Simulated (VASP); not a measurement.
# HfSi (rocksalt type): single point with PBE

HfSi (rocksalt type):

```xyz
2
Lattice="0.0000 2.5297 2.5297 2.5297 0.0000 2.5297 2.5297 2.5297 0.0000" Properties=species:S:1:pos:R:3 pbc="T T T"
Hf    0.0000    0.0000    0.0000
Si    2.5297    2.5297    2.5297
```

| Item | Value |
| --- | --- |
| Program | VASP 6.6.1 |
| Task | single point |
| Functional | PBE |
| Potentials or basis | VASP PAW PBE potentials, release 64 (Hf_pv, Si) |
| Cutoff | 500 eV |
| k mesh | 13 × 13 × 13 |
| Occupations | fermi-dirac, width 0.05 eV |
| Spin | no spin polarisation |
| Dipole correction | no |
| Further INCAR settings | ALGO = Normal; EDIFF = 1e-06; NBANDS = 14 |

* Pressure: 27.9 GPa
* Band gap on the k mesh: zero (bands 7 and 8 overlap by 0.70 eV)

Levels at points of the mesh, in eV from the Fermi level:
```tsv
k point	band 5	band 6	band 7	band 8	band 9	band 10
(0.00, 0.00, 0.00)	-0.06	-0.06	-0.06	0.92	0.92	2.93
```

Wall time 29 s on 1 thread of Intel Xeon 8481C, on a shared host, peak memory 0.18 GiB.

Caveat: the cell stands under pressure; spin-orbit coupling is left out, which moves the levels of the heavy elements.
